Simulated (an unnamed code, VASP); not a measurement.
# One calculation of Cu5SnO2, two programs

Contents of INCAR:

```
ALGO = Normal ; EDIFF = 1E-7
EDIFFG = -0.001 ; ENCUT = 600
GGA = PE ; GGA_COMPAT = False
IBRION = 2 ; ISIF = 3
ISMEAR = 0 ; LASPH = True
LCHARG = False ; LREAL = False
LWAVE = False ; NELM = 120
NELMIN = 4 ; NSW = 80
PREC = Accurate ; SIGMA = 0.1
```

Contents of KPOINTS:

```
k-points
0
Gamma
  12 12 4
```

Contents of POSCAR:

```
Cu5SnO2
1.0
    3.1187593515      0.0000000000      0.0000000000
   -1.5593796757      2.7009248266      0.0000000000
    0.0000000000      0.0000000000     13.3871863950
Cu Sn O
5 1 2
Direct
    0.6666666667      0.3333333333      0.7529191236
    0.3333333333      0.6666666667      0.2470808764
    0.6666666667      0.3333333333      0.3727081113
    0.0000000000      0.0000000000      0.5000000000
    0.3333333333      0.6666666667      0.6272918887
    0.0000000000      0.0000000000      0.0000000000
    0.6666666667      0.3333333333      0.9139546021
    0.3333333333      0.6666666667      0.0860453979
```

Input for the unnamed code:

```yaml
crystal:
  lattice:
    - [3.1187593515, 0.0, 0.0]
    - [-1.5593796757, 2.7009248266, 0.0]
    - [0.0, 0.0, 13.387186395]
  atoms:
    - { symbol: Cu, position: [0.6666666667, 0.3333333333, 0.7529191236] }
    - { symbol: Cu, position: [0.3333333333, 0.6666666667, 0.2470808764] }
    - { symbol: Cu, position: [0.6666666667, 0.3333333333, 0.3727081113] }
    - { symbol: Cu, position: [0.0, 0.0, 0.5] }
    - { symbol: Cu, position: [0.3333333333, 0.6666666667, 0.6272918887] }
    - { symbol: Sn, position: [0.0, 0.0, 0.0] }
    - { symbol: O, position: [0.6666666667, 0.3333333333, 0.9139546021] }
    - { symbol: O, position: [0.3333333333, 0.6666666667, 0.0860453979] }
basis:
  ecutwfc: 420
kpoints:
  mp_grid: { grid: [12, 12, 4] }
hamiltonian:
  xc: pbe
scf:
  occupations: { method: gaussian, width: 0.1 }
output:
  forces: true
  stress: true
  eigenvalues: true
relax:
  adjacent_minimum: "off"
  f_tol: 0.001
  max_steps: 60
  cell: { stress_tol: 0.01 }
```

Alike in both runs: task relaxation of cell and atoms; functional PBE; k mesh 12 × 12 × 4; occupations gaussian, width 0.1 eV; no spin polarisation.

|  | VASP | unnamed code |
| --- | --- | --- |
| version | VASP 6.6.1 | unnamed code |
| potentials or method | VASP PAW PBE potentials, release 64 (Cu, Sn_d, O) | scalar-relativistic, plane waves, PAW |
| plane-wave cutoff (eV) | 600 | 420 |
| valence electrons in the cell | 81 | 121 |

```csv
,VASP,unnamed code,unnamed code less VASP
"gap on the k mesh at the Fermi level, each at its own relaxed structure (eV)",none,none,-
relaxed volume (Å³/atom),14.14,14.10,-0.041
relaxed length of the cell vector where the two differ most in proportion (Å),3.126,3.121,-0.0050
```

A gap of «none» marks a metal or a gap that the smearing closes. VASP's potentials hold 81 valence electrons a cell and the unnamed code's 121, so a difference there can come from the potentials and not from the codes.

Time and hardware:

|  | unnamed code | VASP |
| --- | --- | --- |
| wall time | 76 s | not given |
| run on | 3 threads | 1 core |
| processor | Intel Xeon Platinum 8488C (Sapphire Rapids) | virtual AMD Turin |
| launch command | `dft run input.yaml --threads 3 --pin off --max-ram 7680MiB --backend cpu --events-out ev --progress --plain --runs-dir out` | `mpirun -np 1 vasp_std > vasp.out` |

Each run was timed once on a shared host, so it is rough. The unnamed code's time covers its whole relaxation, of 6 steps. The unnamed code was a development build. These times show the scale of the cost.
